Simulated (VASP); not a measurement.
# Si2Ge3 (I-4) in VASP: single point with PBE

Aim: the single point of Si2Ge3 with PBE.

All numbers are computed with VASP 6.6.1; they aren't measurements. Logs are shortened: lines on timing, memory, paths and dates and some standing lists are left out, and cuts for length are marked.

## (1) The cell of the first run

It takes space group I-4 (No. 82, tetragonal). The conventional cell has a = 8.902 Å, b = 8.902 Å, c = 5.629 Å, α = 90.00°, β = 90.00°, γ = 90.00°. Within 3.2 Å of Si (site symmetry 1) lie 4 Ge at 2.42 to 2.43 Å. Ge (site symmetry -4) has 4 Si at 2.43 Å within 3.2 Å. Within 3.2 Å of Ge (site symmetry 1) lie 3 Si at 2.42 to 2.43 Å and 1 Ge at 2.48 Å. Within 3.3 Å of Ge (site symmetry -4) lie 4 Ge at 2.48 Å.

## (2) Single point, PBE

The input, INCAR:

```
SYSTEM = Si2Ge3
PREC     = Accurate       ! precision mode
ENCUT    = 520            ! plane-wave cutoff, eV
EDIFF    = 1E-6           ! SCF threshold, eV
ISMEAR   = 0              ! smearing method
SIGMA    = 0.02           ! smearing width, eV
LREAL    = .FALSE.        ! projectors in reciprocal space
LASPH    = .TRUE.         ! aspherical terms in the spheres
NELM     = 60             ! most SCF steps
ALGO     = Normal         ! electronic algorithm
ISIF     = 2              ! what is computed and relaxed
LWAVE    = .FALSE.        ! write WAVECAR
LCHARG   = .FALSE.        ! write CHGCAR
GGA      = PE             ! functional
NBANDS   = 61             ! bands
```

The input, KPOINTS:

```
regular mesh
0
G
  6 6 6
  0 0 0
```

The input, POSCAR:

```
Si2Ge3
1.0
   -4.4510140913      4.4510140913      2.8144482255
    4.4510140913     -4.4510140913      2.8144482255
    4.4510140913      4.4510140913     -2.8144482255
Si Ge
4 6
Direct
    0.4002418044      0.8013796909      0.2012805348
    0.6000991561      0.1989612696      0.7987194652
    0.8010387304      0.5997581956      0.4011378865
    0.1986203091      0.3999008439      0.5988621135
    0.2500000000      0.7500000000      0.5000000000
    0.6424670973      0.5411136598      0.6948650575
    0.0000000000      0.0000000000      0.0000000000
    0.0523979603      0.3575329027      0.8986465625
    0.8462486023      0.9476020397      0.3051349425
    0.4588863402      0.1537513977      0.1013534375
```

Potentials or basis: VASP PAW PBE potentials, release 64 (Si, Ge_d).

On the command line:

```
$ cat potpaw_PBE.64/Si/POTCAR potpaw_PBE.64/Ge_d/POTCAR > POTCAR
$ mpirun -np 1 vasp_std > vasp.out
```

OUTCAR:

```text
SYSTEM = Si2Ge3
   PREC = Accurate
   ENCUT = 520
   EDIFF = 1E-6
   ISMEAR = 0
   LREAL = .FALSE.
   LASPH = .TRUE.
   NELM = 60
   ISIF = 2
   GGA = PE

 ion  position               nearest neighbor table
   1  0.400  0.801  0.201-   9 2.42  10 2.43   8 2.43   5 2.43
   2  0.600  0.199  0.799-   6 2.42   8 2.43  10 2.43   5 2.43
   3  0.801  0.600  0.401-  10 2.42   6 2.43   9 2.43   5 2.43
   4  0.199  0.400  0.599-   8 2.42   9 2.43   6 2.43   5 2.43
   5  0.250  0.750  0.500-   1 2.43   2 2.43   3 2.43   4 2.43
   6  0.642  0.541  0.695-   2 2.42   3 2.43   4 2.43   7 2.48
   7  0.000  0.000  0.000-   8 2.48   6 2.48  10 2.48   9 2.48
   8  0.052  0.358  0.899-   4 2.42   2 2.43   1 2.43   7 2.48
   9  0.846  0.948  0.305-   1 2.42   4 2.43   3 2.43   7 2.48
  10  0.459  0.154  0.101-   3 2.42   1 2.43   2 2.43   7 2.48

  LATTYP: Found a body centered tetragonal cell.
 ALAT       =     8.9020281826
 C/A-ratio  =     0.6323161796

  Lattice vectors:

 A1 = (  -4.4510140913,   4.4510140913,   2.8144482255)
 A2 = (   4.4510140913,  -4.4510140913,   2.8144482255)
 A3 = (   4.4510140913,   4.4510140913,  -2.8144482255)

Analysis of symmetry for initial positions (statically):
=====================================================================
 Subroutine PRICEL returns:
 Original cell was already a primitive cell.

 Routine SETGRP: Setting up the symmetry group for a
 body centered tetragonal supercell.

 Subroutine GETGRP returns: Found  4 space group operations
 (whereof  4 operations were pure point group operations)
 out of a pool of 16 trial point group operations.

The static configuration has the point symmetry S_4 .

Analysis of symmetry for dynamics (positions and initial velocities):
=====================================================================
 Subroutine PRICEL returns:
 Original cell was already a primitive cell.

 Routine SETGRP: Setting up the symmetry group for a
 body centered tetragonal supercell.

 Subroutine GETGRP returns: Found  4 space group operations
 (whereof  4 operations were pure point group operations)
 out of a pool of 16 trial point group operations.

The dynamic configuration has the point symmetry S_4 .

 Subroutine INISYM returns: Found  4 space group operations
 (whereof  4 operations are pure point group operations),
 and found     1 'primitive' translations

----------------------------------------------------------------------------------------

                                     Primitive cell

  volume of cell :     223.0341

  direct lattice vectors                    reciprocal lattice vectors
    -4.451014091  4.451014091  2.814448226     0.000000000  0.112333951  0.177654716
     4.451014091 -4.451014091  2.814448226     0.112333951  0.000000000  0.177654716
     4.451014091  4.451014091 -2.814448226     0.112333951  0.112333951  0.000000000

  length of vectors
     6.895228183  6.895228183  6.895228183     0.210190663  0.210190663  0.158864197

  position of ions in fractional coordinates (direct lattice)
     0.400241804  0.801379691  0.201280535
     0.600099156  0.198961270  0.798719465
     0.801038730  0.599758196  0.401137887
     0.198620309  0.399900844  0.598862113
     0.250000000  0.750000000  0.500000000
     0.642467097  0.541113660  0.694865058
     0.000000000  0.000000000  0.000000000
     0.052397960  0.357532903  0.898646562
     0.846248602  0.947602040  0.305134942
     0.458886340  0.153751398  0.101353438

  ion indices of the primitive-cell ions
   primitive index   ion index
                 1           1
                 2           2
                 3           3
                 4           4
                 5           5
                 6           6
                 7           7
                 8           8
                 9           9
                10          10

----------------------------------------------------------------------------------------

 KPOINTS: regular mesh

Automatic generation of k-mesh.
 Grid dimensions read from file:
 generate k-points for:    6    6    6

 Generating k-lattice:

  Cartesian coordinates                     Fractional coordinates (reciprocal lattice)
     0.000000000  0.018722325  0.029609119     0.166666667  0.000000000  0.000000000
     0.018722325  0.000000000  0.029609119     0.000000000  0.166666667  0.000000000
     0.018722325  0.018722325  0.000000000     0.000000000  0.000000000  0.166666667

  Length of vectors
     0.035031777  0.035031777  0.026477366

  Shift w.r.t. Gamma in fractional coordinates (k-lattice)
     0.000000000  0.000000000  0.000000000

 Subroutine IBZKPT returns following result:
 ===========================================

 Found     36 irreducible k-points:

 Following reciprocal coordinates:
            Coordinates               Weight
  0.000000  0.000000  0.000000      1.000000
  0.166667  0.000000  0.000000      8.000000
  0.333333  0.000000  0.000000      8.000000
  0.500000 -0.000000  0.000000      4.000000
  0.166667  0.166667  0.000000      8.000000
  0.333333  0.166667  0.000000      8.000000
[... 16 lines left out ...]
 -0.333333  0.333333 -0.166667      4.000000
 -0.166667  0.333333  0.166667      8.000000
 [... further k-points ...]
   k-points           NKPTS =     36   k-points in BZ     NKDIM =     36   number of bands    NBANDS=     61
   number of dos      NEDOS =    301   number of ions     NIONS =     10
   total plane-waves  NPLWV = 157464
   dimension x,y,z NGX =    54 NGY =   54 NGZ =   54
   dimension x,y,z NGXF=   108 NGYF=  108 NGZF=  108
   ions per type =               4   6
   NGX,Y,Z   is equivalent  to a cutoff of  13.02, 13.02, 13.02 a.u.
   NGXF,Y,Z  is equivalent  to a cutoff of  26.04, 26.04, 26.04 a.u.
 SYSTEM =  Si2Ge3
   PREC   = accura    normal or accurate (medium, high low for compatibility)
   ISTART =      0    job   : 0-new  1-cont  2-samecut
   ICHARG =      2    charge: 1-file 2-atom 10-const
   ISPIN  =      1    spin polarized calculation?
   LNONCOLLINEAR =      F non collinear calculations
   LSORBIT =      F    spin-orbit coupling
   LASPH  =      T    aspherical Exc in radial PAW
   ENCUT  =  520.0 eV  38.22 Ry    6.18 a.u.  12.82 12.82 12.82*2*pi/ulx,y,z
   NELM   =     60;   NELMIN=  2; NELMDL= -5     # of ELM steps
   EDIFF  = 0.1E-05   stopping-criterion for ELM
   LREAL  =      F    real-space projection
   EDIFFG = 0.1E-04   stopping-criterion for IOM
   NSW    =      0    number of steps for IOM
   IBRION =     -1    ionic relax: 0-MD 1-quasi-New 2-CG
   NFREE  =      0    steps in history (QN), initial steepest desc. (CG)
   ISIF   =      2    stress and relaxation
   ISYM   =      2    0-nonsym 1-usesym 2-fastsym
   POTIM  = 0.5000    time-step for ionic-motion
   TEBEG  =    0.0;   TEEND  =   0.0 temperature during run
   PSTRESS=    0.0 pullay stress
   NELECT =     100.0000    total number of electrons
   NUPDOWN=      -1.0000    fix difference up-down
   EMIN   =  10.00;   EMAX   =-10.00  energy-range for DOS
   EFERMI =   0.00;   METHOD = LEGACY
   ISMEAR =     0;   SIGMA  =   0.02  broadening in eV -4-tet -1-fermi 0-gaus
   EFERMI_NEDOS =   21; number of points for ismear=-14 and -15
   IALGO  =     38    algorithm
   IMIX   =      4    mixing-type and parameters
     AMIX     =   0.40;   BMIX     =  1.00
     AMIX_MAG =   1.60;   BMIX_MAG =  1.00
  volume/ion in A,a.u.               =      22.30       150.51
  Fermi-wavevector in a.u.,A,eV,Ry     =   1.253000  2.367827 21.361272  1.570009
  Thomas-Fermi vector in A             =   2.386874
   LORBIT       =      0    0 simple, 1 ext, 2 COOP (PROOUT), +10 PAW based schemes
   GGA     = PE    functional components
   LHFCALC =     F    Hartree Fock is set to
   AEXX    =    0.0000 exact exchange contribution
   IVDW    =     0    specifies the selected vdW correction
   LEPSILON=     F    determine dielectric tensor
   LRPA    =     F    only Hartree local field effects (RPA)
 non-spin polarized calculation
 Gauss-broadening in eV      SIGMA  =   0.02
  energy-cutoff  :      520.00
  volume of cell :      223.03
 maximum number of plane-waves:      6031
 NGX is ok and might be reduce to    54

 number of electron     100.0000008 magnetization

 Free energy of the ion-electron system (eV)
  ---------------------------------------------------
  ext. energy  EPLUGINS =         0.00000000
  ---------------------------------------------------
  free energy    TOTEN  =       -48.59919117 eV

  energy without entropy =      -48.59919117  energy(sigma->0) =      -48.59919117

 E-fermi :   5.0801     XC(G=0):  -9.5957

 val. band max:        4.9757633528   @ k =   0.0000   0.0000   0.0000
 cond. band min:       5.5884315268   @ k =   0.5000  -0.0000   0.0000
 fundamental gap:      0.6126681740
 Fermi energy:         5.0800789886

 k-point     1 :       0.0000    0.0000    0.0000
  band No.  band energies     occupation
      1     -19.5860      2.00000
      2     -19.5860      2.00000
      3     -19.5846      2.00000
      4     -19.5144      2.00000
      5     -19.5144      2.00000
      6     -19.4234      2.00000
[... 53 lines left out ...]
     60       8.7766      0.00000
     61       8.7775      0.00000

 k-point     2 :       0.1667    0.0000    0.0000
  band No.  band energies     occupation
      1     -19.5859      2.00000
      2     -19.5858      2.00000
      3     -19.5847      2.00000
      4     -19.5145      2.00000
      5     -19.5144      2.00000
      6     -19.4232      2.00000
[... 53 lines left out ...]
     60       8.5378      0.00000
     61       9.0227      0.00000

 k-point     3 :       0.3333    0.0000    0.0000
  band No.  band energies     occupation
      1     -19.5857      2.00000
      2     -19.5856      2.00000
      3     -19.5849      2.00000
      4     -19.5146      2.00000
      5     -19.5145      2.00000
      6     -19.4227      2.00000
[... 1333 lines left out ...]
     60       8.4483      0.00000
     61       9.6482      0.00000

 k-point    24 :      -0.1667    0.3333    0.1667
  band No.  band energies     occupation
      1     -19.5857      2.00000
      2     -19.5857      2.00000
      3     -19.5848      2.00000
      4     -19.5148      2.00000
      5     -19.5147      2.00000
      6     -19.4242      2.00000
[... 53 lines left out ...]
     60       8.8802      0.00000
     61       9.0069      0.00000

 [... further k-points ...]

------------------------ aborting loop because EDIFF is reached ----------------------------------------

  FORCE on cell =-STRESS in cart. coord.  units (eV):
  Direction    XX          YY          ZZ          XY          YZ          ZX
  --------------------------------------------------------------------------------------
  -------------------------------------------------------------------------------------
  Total       -0.1012601     -0.1012601     -0.0664996     -0.0000000      0.0000000      0.0000000
  in kB       -0.7274072     -0.7274072     -0.4777033     -0.0000002      0.0000000      0.0000000
  external PRESSURE =      -0.6441726 kB  Pullay stress =       0.0000000 kB

 VOLUME and BASIS-vectors are now :
 -----------------------------------------------------------------------------
  energy-cutoff  :      520.00
  volume of cell :      223.03
      direct lattice vectors                 reciprocal lattice vectors
    -4.451014091  4.451014091  2.814448226     0.000000000  0.112333951  0.177654716
     4.451014091 -4.451014091  2.814448226     0.112333951  0.000000000  0.177654716
     4.451014091  4.451014091 -2.814448226     0.112333951  0.112333951  0.000000000

 POSITION                                       TOTAL-FORCE (eV/Angst)
 -----------------------------------------------------------------------------------
      2.68137     -0.88957      2.81541        -0.000445     -0.000243      0.000182
      1.76964      5.34058      0.00096         0.000445      0.000243      0.000182
      0.88957      2.68137      2.81349         0.000243     -0.000445     -0.000182
      3.56145      1.76964     -0.00096        -0.000243      0.000445     -0.000182
      4.45101     -0.00000      1.40722         0.000000      0.000000     -0.000000
      2.64173      3.54398      1.37547        -0.002563     -0.001230     -0.002485
      0.00000      0.00000      0.00000         0.000000     -0.000000     -0.000000
      5.35805      2.64173     -1.37547         0.001230     -0.002563      0.002485
      1.80929      0.90703      4.18991         0.002563      0.001230     -0.002485
     -0.90703      1.80929      1.43898        -0.001230      0.002563      0.002485
 -----------------------------------------------------------------------------------
    total drift:                                0.000010      0.000010      0.000013

  FREE ENERGIE OF THE ION-ELECTRON SYSTEM (eV)
  ---------------------------------------------------
  free  energy   TOTEN  =       -48.5991911652 eV

  energy  without entropy=      -48.5991911652  energy(sigma->0) =      -48.59919117
```

Wall time 13 min (1 thread of Intel Xeon 8481C, shared host); peak memory 0.61 GiB.

What came out:

```
Free energy            : -48.5992 eV
Pressure               : -0.1 GPa
Largest force          : 0.004 eV/Å
Band gap on the k mesh : 0.61 eV (least direct gap 0.99 eV)
```

Forces in eV/Å, atoms in the order of the input:
```
Si   0.000  0.000  0.000
Si   0.000  0.000  0.000
Si   0.000  0.000  0.000
Si   0.000  0.000  0.000
Ge   0.000  0.000  0.000
Ge  -0.003 -0.001 -0.002
Ge   0.000  0.000  0.000
Ge   0.001 -0.003  0.002
Ge   0.003  0.001 -0.002
Ge  -0.001  0.003  0.002
```

Levels at points of the mesh, in eV from the valence-band top:
```csv
k point,band 46,band 47,band 48,band 49,band 50,band 51,band 52,band 53,band 54,band 55
"(0.00, 0.00, 0.00)",-2.93,-2.89,0.00,0.00,0.00,0.99,2.51,2.51,2.52,3.22
"(0.50, 0.00, 0.00)",-2.21,-1.47,-1.37,-1.28,-1.26,0.61,2.38,2.41,2.48,2.64
"(0.50, 0.50, 0.00)",-2.65,-2.07,-2.06,-1.11,-0.99,0.71,0.89,2.06,2.15,2.26
"(0.50, 0.50, 0.50)",-2.75,-2.20,-2.07,-2.07,-2.06,0.70,0.89,1.65,1.74,1.79
```

A k mesh can miss the band edges.
